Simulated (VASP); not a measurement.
# MnO2 (P-3m1) in VASP: notebook

MnO2 is run at these levels: PBE; tasks: single point.

Program: VASP 6.6.1. These are calculated values, not measurements. Logs are shortened: lines on timing, memory, paths and dates and some standing lists are left out, and cuts for length are marked.

## Step 1: The cell of the first run

It takes space group P-3m1 (No. 164, trigonal). The conventional cell has a = 2.877 Å, b = 2.877 Å, c = 5.446 Å, α = 90.00°, β = 90.00°, γ = 120.00°. Mn (site symmetry -3m) has 6 O at 1.92 Å within 2.5 Å. O (site symmetry 3m) has 3 Mn at 1.92 Å within 2.5 Å.

## Step 2: Single point, PBE

INCAR

```
ALGO = Normal
EDIFF = 1E-6
ENCUT = 600
GGA = PE
GGA_COMPAT = False
ISIF = 2
ISMEAR = 0
LASPH = True
LCHARG = False
LREAL = False
LWAVE = False
NBANDS = 20
NELM = 120
PREC = Accurate
SIGMA = 0.05
```

KPOINTS

```
k-points
0
Gamma
  14 14 6
```

POSCAR

```
MnO2
1.0
    2.8768068094      0.0000000000      0.0000000000
   -1.4384034047      2.4913877787      0.0000000000
    0.0000000000      0.0000000000      5.4464523635
Mn O
1 2
Direct
    0.0000000000      0.0000000000      0.0000000000
    0.3333333333      0.6666666667      0.1753671606
    0.6666666667      0.3333333333      0.8246328394
```

Potentials or basis: VASP PAW PBE potentials, release 64 (Mn_sv, O).

On the command line:

```sh
$ cat potpaw_PBE.64/Mn_sv/POTCAR potpaw_PBE.64/O/POTCAR > POTCAR
$ mpirun -np 1 vasp_std > vasp.out
```

OUTCAR:

```text
EDIFF = 1E-6
   ENCUT = 600
   GGA = PE
   ISIF = 2
   ISMEAR = 0
   LASPH = True
   LREAL = False
   NELM = 120
   PREC = Accurate

 ion  position               nearest neighbor table
   1  0.000  0.000  0.000-   2 1.92   3 1.92   2 1.92   3 1.92   3 1.92   2 1.92
   2  0.333  0.667  0.175-   1 1.92   1 1.92   1 1.92
   3  0.667  0.333  0.825-   1 1.92   1 1.92   1 1.92

  LATTYP: Found a hexagonal cell.
 ALAT       =     2.8768068094
 C/A-ratio  =     1.8932284037

  Lattice vectors:

 A1 = (   2.8768068094,   0.0000000000,   0.0000000000)
 A2 = (  -1.4384034047,   2.4913877787,   0.0000000000)
 A3 = (   0.0000000000,   0.0000000000,   5.4464523635)

Analysis of symmetry for initial positions (statically):
=====================================================================
 Subroutine PRICEL returns:
 Original cell was already a primitive cell.

 Routine SETGRP: Setting up the symmetry group for a
 hexagonal supercell.

 Subroutine GETGRP returns: Found 12 space group operations
 (whereof 12 operations were pure point group operations)
 out of a pool of 24 trial point group operations.

The static configuration has the point symmetry D_3d.

Analysis of symmetry for dynamics (positions and initial velocities):
=====================================================================
 Subroutine PRICEL returns:
 Original cell was already a primitive cell.

 Routine SETGRP: Setting up the symmetry group for a
 hexagonal supercell.

 Subroutine GETGRP returns: Found 12 space group operations
 (whereof 12 operations were pure point group operations)
 out of a pool of 24 trial point group operations.

The dynamic configuration has the point symmetry D_3d.

 Subroutine INISYM returns: Found 12 space group operations
 (whereof 12 operations are pure point group operations),
 and found     1 'primitive' translations

----------------------------------------------------------------------------------------

                                     Primitive cell

  volume of cell :      39.0360

  direct lattice vectors                    reciprocal lattice vectors
     2.876806809  0.000000000  0.000000000     0.347607631  0.200691359  0.000000000
    -1.438403405  2.491387779  0.000000000     0.000000000  0.401382719  0.000000000
     0.000000000  0.000000000  5.446452363     0.000000000  0.000000000  0.183605755

  length of vectors
     2.876806809  2.876806809  5.446452363     0.401382719  0.401382719  0.183605755

  position of ions in fractional coordinates (direct lattice)
     0.000000000  0.000000000  0.000000000
     0.333333333  0.666666667  0.175367161
     0.666666667  0.333333333  0.824632839

  ion indices of the primitive-cell ions
   primitive index   ion index
                 1           1
                 2           2
                 3           3

----------------------------------------------------------------------------------------

 KPOINTS: k-points

Automatic generation of k-mesh.
 Grid dimensions read from file:
 generate k-points for:   14   14    6

 Generating k-lattice:

  Cartesian coordinates                     Fractional coordinates (reciprocal lattice)
     0.024829117  0.014335097  0.000000000     0.071428571  0.000000000  0.000000000
     0.000000000  0.028670194  0.000000000     0.000000000  0.071428571  0.000000000
     0.000000000  0.000000000  0.030600959     0.000000000  0.000000000  0.166666667

  Length of vectors
     0.028670194  0.028670194  0.030600959

  Shift w.r.t. Gamma in fractional coordinates (k-lattice)
     0.000000000  0.000000000  0.000000000

 Subroutine IBZKPT returns following result:
 ===========================================

 Found    128 irreducible k-points:

 Following reciprocal coordinates:
            Coordinates               Weight
  0.000000  0.000000  0.000000      1.000000
  0.071429 -0.000000  0.000000      6.000000
  0.142857 -0.000000  0.000000      6.000000
  0.214286 -0.000000  0.000000      6.000000
  0.285714 -0.000000  0.000000      6.000000
  0.357143 -0.000000  0.000000      6.000000
[... 16 lines left out ...]
  0.285714  0.285714  0.000000      6.000000
  0.357143  0.285714  0.000000      6.000000
 [... further k-points ...]
   k-points           NKPTS =    128   k-points in BZ     NKDIM =    128   number of bands    NBANDS=     20
   number of dos      NEDOS =    301   number of ions     NIONS =      3
   total plane-waves  NPLWV =  27648
   dimension x,y,z NGX =    24 NGY =   24 NGZ =   48
   dimension x,y,z NGXF=    48 NGYF=   48 NGZF=   96
   ions per type =               1   2
   NGX,Y,Z   is equivalent  to a cutoff of  13.87, 13.87, 14.65 a.u.
   NGXF,Y,Z  is equivalent  to a cutoff of  27.74, 27.74, 29.30 a.u.
 SYSTEM =  unknown system
   PREC   = accura    normal or accurate (medium, high low for compatibility)
   ISTART =      0    job   : 0-new  1-cont  2-samecut
   ICHARG =      2    charge: 1-file 2-atom 10-const
   ISPIN  =      1    spin polarized calculation?
   LNONCOLLINEAR =      F non collinear calculations
   LSORBIT =      F    spin-orbit coupling
   LASPH  =      T    aspherical Exc in radial PAW
   ENCUT  =  600.0 eV  44.10 Ry    6.64 a.u.   5.75  5.75 10.88*2*pi/ulx,y,z
   NELM   =    120;   NELMIN=  2; NELMDL= -5     # of ELM steps
   EDIFF  = 0.1E-05   stopping-criterion for ELM
   LREAL  =      F    real-space projection
   EDIFFG = 0.1E-04   stopping-criterion for IOM
   NSW    =      0    number of steps for IOM
   IBRION =     -1    ionic relax: 0-MD 1-quasi-New 2-CG
   NFREE  =      0    steps in history (QN), initial steepest desc. (CG)
   ISIF   =      2    stress and relaxation
   ISYM   =      2    0-nonsym 1-usesym 2-fastsym
   POTIM  = 0.5000    time-step for ionic-motion
   TEBEG  =    0.0;   TEEND  =   0.0 temperature during run
   PSTRESS=    0.0 pullay stress
   NELECT =      27.0000    total number of electrons
   NUPDOWN=      -1.0000    fix difference up-down
   EMIN   =  10.00;   EMAX   =-10.00  energy-range for DOS
   EFERMI =   0.00;   METHOD = LEGACY
   ISMEAR =     0;   SIGMA  =   0.05  broadening in eV -4-tet -1-fermi 0-gaus
   EFERMI_NEDOS =   21; number of points for ismear=-14 and -15
   IALGO  =     38    algorithm
   IMIX   =      4    mixing-type and parameters
     AMIX     =   0.40;   BMIX     =  1.00
     AMIX_MAG =   1.60;   BMIX_MAG =  1.00
  volume/ion in A,a.u.               =      13.01        87.81
  Fermi-wavevector in a.u.,A,eV,Ry     =   1.447796  2.735939 28.519370  2.096115
  Thomas-Fermi vector in A             =   2.565710
   LORBIT       =      0    0 simple, 1 ext, 2 COOP (PROOUT), +10 PAW based schemes
   GGA     = PE    functional components
   LHFCALC =     F    Hartree Fock is set to
   AEXX    =    0.0000 exact exchange contribution
   IVDW    =     0    specifies the selected vdW correction
   LEPSILON=     F    determine dielectric tensor
   LRPA    =     F    only Hartree local field effects (RPA)
 non-spin polarized calculation
 Gauss-broadening in eV      SIGMA  =   0.05
  energy-cutoff  :      600.00
  volume of cell :       39.04
 maximum number of plane-waves:      1320
 NGX is ok and might be reduce to    24
   NGX = 11   NGY = 11   NGZ = 21

 number of electron      27.0000000 magnetization

 Free energy of the ion-electron system (eV)
  ---------------------------------------------------
  ext. energy  EPLUGINS =         0.00000000
  ---------------------------------------------------
  free energy    TOTEN  =       -22.80518655 eV

  energy without entropy =      -22.79957057  energy(sigma->0) =      -22.80237856

 E-fermi :   2.6700     XC(G=0):  -9.5862

 val. band max:        2.6698351641   @ k =   0.2857   0.2143   0.5000
 cond. band min:       2.7095480321   @ k =  -0.1429   0.4286   0.3333
 fundamental gap:      0.0397128680
 Fermi energy:         2.6700048851

 k-point     1 :       0.0000    0.0000    0.0000
  band No.  band energies     occupation
      1     -77.3497      2.00000
      2     -46.0689      2.00000
      3     -46.0689      2.00000
      4     -45.9351      2.00000
      5     -17.0655      2.00000
      6     -15.0332      2.00000
[... 12 lines left out ...]
     19      12.7254      0.00000
     20      14.5777      0.00000

 k-point     2 :       0.0714   -0.0000    0.0000
  band No.  band energies     occupation
      1     -77.3488      2.00000
      2     -46.0769      2.00000
      3     -46.0707      2.00000
      4     -45.9337      2.00000
      5     -17.0036      2.00000
      6     -15.0476      2.00000
[... 12 lines left out ...]
     19      12.9634      0.00000
     20      14.6790      0.00000

 k-point     3 :       0.1429   -0.0000    0.0000
  band No.  band energies     occupation
      1     -77.3463      2.00000
      2     -46.0999      2.00000
      3     -46.0758      2.00000
      4     -45.9299      2.00000
      5     -16.8266      2.00000
      6     -15.0890      2.00000
[... 12 lines left out ...]
     19      13.5800      0.00000
     20      14.9675      0.00000

 k-point     4 :       0.2143   -0.0000    0.0000
  band No.  band energies     occupation
      1     -77.3428      2.00000
      2     -46.1326      2.00000
      3     -46.0831      2.00000
      4     -45.9241      2.00000
      5     -16.5597      2.00000
      6     -15.1508      2.00000
[... 12 lines left out ...]
     19      14.3719      0.00000
     20      15.3853      0.00000

 k-point     5 :       0.2857   -0.0000    0.0000
  band No.  band energies     occupation
      1     -77.3388      2.00000
      2     -46.1694      2.00000
      3     -46.0915      2.00000
      4     -45.9178      2.00000
      5     -16.2448      2.00000
      6     -15.2237      2.00000
[... 12 lines left out ...]
     19      15.1374      0.00000
     20      15.7909      0.00000

 k-point     6 :       0.3571   -0.0000    0.0000
  band No.  band energies     occupation
      1     -77.3352      2.00000
      2     -46.2017      2.00000
      3     -46.0987      2.00000
      4     -45.9121      2.00000
      5     -15.9367      2.00000
      6     -15.2978      2.00000
[... 12 lines left out ...]
     19      15.6343      0.00000
     20      15.9710      0.00000

 k-point     7 :       0.4286   -0.0000    0.0000
  band No.  band energies     occupation
      1     -77.3328      2.00000
      2     -46.2242      2.00000
      3     -46.1038      2.00000
      4     -45.9081      2.00000
      5     -15.6948      2.00000
      6     -15.3673      2.00000
[... 12 lines left out ...]
     19      15.2361      0.00000
     20      16.2521      0.00000
[... 277 lines left out ...]
 k-point    20 :       0.2143    0.2143    0.0000
  band No.  band energies     occupation
      1     -77.3343      2.00000
      2     -46.1913      2.00000
      3     -46.1198      2.00000
      4     -45.9108      2.00000
      5     -15.8653      2.00000
      6     -15.3068      2.00000
[... 12 lines left out ...]
     19      16.1895      0.00000
     20      16.5477      0.00000

 k-point    21 :       0.2857    0.2143    0.0000
  band No.  band energies     occupation
      1     -77.3319      2.00000
      2     -46.2029      2.00000
      3     -46.1349      2.00000
      4     -45.9068      2.00000
      5     -15.6420      2.00000
      6     -15.3588      2.00000
[... 12 lines left out ...]
     19      16.4515      0.00000
     20      16.7039      0.00000

 k-point    22 :       0.3571    0.2143    0.0000
  band No.  band energies     occupation
      1     -77.3305      2.00000
      2     -46.2085      2.00000
      3     -46.1445      2.00000
      4     -45.9046      2.00000
      5     -15.4960      2.00000
      6     -15.4059      2.00000
[... 12 lines left out ...]
     19      15.6125      0.00000
     20      17.0000      0.00000

 k-point    23 :       0.2857    0.2857    0.0000
  band No.  band energies     occupation
      1     -77.3303      2.00000
      2     -46.1989      2.00000
      3     -46.1559      2.00000
      4     -45.9043      2.00000
      5     -15.4951      2.00000
      6     -15.3925      2.00000
[... 12 lines left out ...]
     19      16.3225      0.00000
     20      16.7231      0.00000

 k-point    24 :       0.3571    0.2857    0.0000
  band No.  band energies     occupation
      1     -77.3298      2.00000
      2     -46.1932      2.00000
      3     -46.1678      2.00000
      4     -45.9034      2.00000
      5     -15.4237      2.00000
      6     -15.4227      2.00000
[... 12 lines left out ...]
     19      15.7190      0.00000
     20      16.5716      0.00000

 [... further k-points ...]
[... 5 lines left out ...]
  --------------------------------------------------------------------------------------
  -------------------------------------------------------------------------------------
  Total       -2.7799186     -2.7799186     -0.9581267      0.0000000      0.0000000      0.0000000
  in kB     -114.0977108   -114.0977108    -39.3249137      0.0000000      0.0000000      0.0000000
  external PRESSURE =     -89.1734451 kB  Pullay stress =       0.0000000 kB

 VOLUME and BASIS-vectors are now :
 -----------------------------------------------------------------------------
  energy-cutoff  :      600.00
  volume of cell :       39.04
      direct lattice vectors                 reciprocal lattice vectors
     2.876806809  0.000000000  0.000000000     0.347607631  0.200691359  0.000000000
    -1.438403405  2.491387779  0.000000000     0.000000000  0.401382719  0.000000000
     0.000000000  0.000000000  5.446452363     0.000000000  0.000000000  0.183605755

 POSITION                                       TOTAL-FORCE (eV/Angst)
 -----------------------------------------------------------------------------------
      0.00000      0.00000      0.00000         0.000000      0.000000     -0.000000
     -0.00000      1.66093      0.95513         0.000000      0.000000     -0.380086
      1.43840      0.83046      4.49132        -0.000000      0.000000      0.380086
 -----------------------------------------------------------------------------------
    total drift:                                0.000000      0.000000     -0.000000

  FREE ENERGIE OF THE ION-ELECTRON SYSTEM (eV)
  ---------------------------------------------------
  free  energy   TOTEN  =       -22.8051865533 eV

  energy  without entropy=      -22.7995705724  energy(sigma->0) =      -22.80237856
```

Run time: 87 s. Hardware: 1 thread of Intel Xeon Platinum 8259CL at 2.50GHz (Skylake/Cascade Lake), shared host; peak memory 0.25 GiB.

Results:

```yaml
Free_energy: -22.8052 eV
Pressure: -8.9 GPa
Largest_force: 0.380 eV/Å
```

Forces in eV/Å, atoms in the order of the input:
```
Mn   0.000  0.000  0.000
O    0.000  0.000 -0.380
O    0.000  0.000  0.380
```

Caveat: an odd number of electrons without spin polarisation forces a metal; a magnetic or distorted state may lie lower; the run has no spin polarisation; semilocal functionals often make such compounds metallic where correlation or magnetic order opens a gap, which also shifts bond lengths.

(Part 1 of 2 ends here.)
